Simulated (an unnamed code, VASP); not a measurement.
## Two plane-wave programs on NiH2Cl

INCAR

```
  PREC = Accurate
  ENCUT = 600
  EDIFF = 1E-7
  ISMEAR = 0
  SIGMA = 0.1
  LREAL = False
  LASPH = True
  NELM = 100
  ALGO = Normal
  ISIF = 3
  LWAVE = False
  LCHARG = False
  GGA = PE
  IBRION = 2
  NSW = 100
  EDIFFG = -0.01
```

The input KPOINTS:

```
Automatic mesh
0
Gamma
  12 12 8
```

Contents of POSCAR:

```
NiH2Cl
1.0
    3.0881121660      0.0000000000      0.0000000000
   -1.5440560830      2.6743835855      0.0000000000
    0.0000000000      0.0000000000      4.5116605101
Ni H Cl
1 2 1
Direct
    0.0000000000      0.0000000000      0.0000000000
    0.3333333333      0.6666666667      0.0000000000
    0.6666666667      0.3333333333      0.0000000000
    0.0000000000      0.0000000000      0.5000000000
```

Input for the unnamed code:

```yaml
crystal:
  lattice:
    - [3.088112166, 0.0, 0.0]
    - [-1.544056083, 2.6743835855, 0.0]
    - [0.0, 0.0, 4.5116605101]
  atoms:
    - { symbol: Ni, position: [0.0, 0.0, 0.0] }
    - { symbol: H, position: [0.3333333333, 0.6666666667, 0.0] }
    - { symbol: H, position: [0.6666666667, 0.3333333333, 0.0] }
    - { symbol: Cl, position: [0.0, 0.0, 0.5] }
basis:
  ecutwfc: 420
kpoints:
  mp_grid: { grid: [12, 12, 8] }
hamiltonian:
  xc: pbe
scf:
  occupations: { method: gaussian, width: 0.1 }
output:
  forces: true
  stress: true
  eigenvalues: true
relax:
  adjacent_minimum: "off"
  f_tol: 0.01
  max_steps: 80
  cell: { stress_tol: 0.05 }
```

Change from the starting cell: species swapped into the TiMoP2 type (P-3m1, No. 164).

Alike in both runs: task relaxation of cell and atoms; functional PBE; k mesh 12 × 12 × 8; occupations gaussian, width 0.1 eV; no spin polarisation.

```csv
,VASP,unnamed code
version,VASP 6.6.1,unnamed code
potentials or method,"VASP PAW PBE potentials, release 64 (Ni, H, Cl)","scalar-relativistic, plane waves, PAW"
plane-wave cutoff (eV),600,420
valence electrons in the cell,19,27
```

The unnamed code gave:

```
gap on the k mesh at the Fermi level, each at its own relaxed structure (eV)  : none
relaxed volume (Å³/atom)                                                      : 9.36
relaxed length of the cell vector where the two differ most in proportion (Å) : 3.089
```

**Question.** Which values does VASP return?

**Answer.** gap on the k mesh at the Fermi level, each at its own relaxed structure (eV): none; relaxed volume (Å³/atom): 9.37; relaxed length of the cell vector where the two differ most in proportion (Å): 3.090.

A gap of «none» marks a metal or a gap that the smearing closes. VASP's potentials hold 19 valence electrons a cell and the unnamed code's 27, so a difference there can come from the potentials and not from the codes.

Cost of the runs:

|  | unnamed code | VASP |
| --- | --- | --- |
| wall time | 13 s | not given |
| run on | 1 thread | 1 core |
| processor | Intel Xeon at 2.3 GHz | Intel Xeon 8259CL |
| launch command | `dft run input.yaml --threads 1 --pin off --max-ram 2560MiB --backend cpu --events-out ev --progress --plain --runs-dir out` | `mpirun -np 1 vasp_std > vasp.out` |

Each time is that of a single run on a shared host, so it is rough. The unnamed code's time covers its whole relaxation, of 5 steps. The unnamed code was a development build. These times show the scale of the cost.
